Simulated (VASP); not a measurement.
Runs of VASP 6.6.1 on RbTlS. The structure is that of space group P-6m2 (No. 187), or close to it. The cells are those of the table. The cell was generated, and may not be a known phase.

| cell | k mesh | gap on the mesh (eV) | pressure (GPa) | relaxed volume (Å³/atom) |
| --- | --- | --- | --- | --- |
| relaxed from a = 4.958, b = 4.958, c = 4.786 Å, angles 90.0, 90.0, 120.0°, 3 atoms | 3 × 3 × 3 | 0.64 | 0.0 | 36.40 |
| relaxed from a = 4.953, b = 4.953, c = 5.053 Å, angles 90.0, 90.0, 120.0°, 3 atoms | 3 × 3 × 3 | 0.64 | -0.1 | (b) |
| relaxed from a = 5.074, b = 5.074, c = 4.417 Å, angles 90.0, 90.0, 120.0°, 3 atoms | 3 × 3 × 3 | (a) | 0.0 | 36.32 |
| relaxed from a = 4.752, b = 4.752, c = 4.601 Å, angles 90.0, 90.0, 120.0°, 3 atoms | 4 × 4 × 3 | 0.71 | 0.1 | 36.08 |

Alike in all rows: task relaxation of cell and atoms; level PBE; potentials or basis VASP PAW PBE potentials, release 64 (Rb_sv, Tl_d, S); no spin polarisation; cutoff (eV) 500; smearing gaussian 0.15 eV.

Fill in the values left out.

(a) 0.63; (b) 36.45.

Caveats: all runs use coarse meshes; spin-orbit coupling is left out, which moves the levels of the heavy elements; the volume moved by over 15 % at a fixed basis, so the end points are rough (at least some runs).

A k mesh can miss the band edges, and the runs leave out spin-orbit coupling on Rb, Tl.

Cost: 4 timed runs behind this (PBE cell relaxation; inputs of 3 atoms) took 55 to 90 s of wall time each, on one MPI rank of Intel Xeon (Emerald Rapids) or Intel Xeon 8481C. Launch command: `mpirun -np 1 vasp_std > vasp.out`. The hosts were shared with other jobs, which can slow a run.
